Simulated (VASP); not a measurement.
A run of VASP 6.6.1:

The input INCAR:

```
SYSTEM = PbF2
PREC     = Accurate       ! precision mode
ENCUT    = 600            ! plane-wave cutoff, eV
EDIFF    = 1E-6           ! SCF threshold, eV
ISMEAR   = 1              ! smearing method
SIGMA    = 0.02           ! smearing width, eV
LREAL    = .FALSE.        ! projectors in reciprocal space
LASPH    = .TRUE.         ! aspherical terms in the spheres
NELM     = 120            ! most SCF steps
ALGO     = Normal         ! electronic algorithm
ISIF     = 2              ! what is computed and relaxed
LWAVE    = .FALSE.        ! write WAVECAR
LCHARG   = .FALSE.        ! write CHGCAR
GGA      = PE             ! functional
NBANDS   = 21             ! bands
GGA_COMPAT= .FALSE.
```

The input KPOINTS:

```
Automatic mesh
0
G
  6 6 6
  0 0 0
```

The input POSCAR:

```
PbF2
1.0
    0.0000000000      3.0004514593      3.0004514593
    3.0004514593      0.0000000000      3.0004514593
    3.0004514593      3.0004514593      0.0000000000
Pb F
1 2
Direct
    0.0000000000      0.0000000000      0.0000000000
    0.2500000000      0.2500000000      0.2500000000
    0.7500000000      0.7500000000      0.7500000000
```

Potentials or basis: VASP PAW PBE potentials, release 64 (Pb_d, F).

Command:

```console
$ cat potpaw_PBE.64/Pb_d/POTCAR potpaw_PBE.64/F/POTCAR > POTCAR
$ mpirun -np 1 vasp_std > vasp.out
```

Hardware: 1 thread of Intel(R) Xeon(R) Processor (Emerald Rapids), with other jobs on the host.

Q: Estimate the wall time of this run.

A: Run time: 26 s on 1 thread of Intel(R) Xeon(R) Processor (Emerald Rapids), with other jobs on the host, peak memory 0.21 GiB. Counts: scf iterations 14, k points 16.
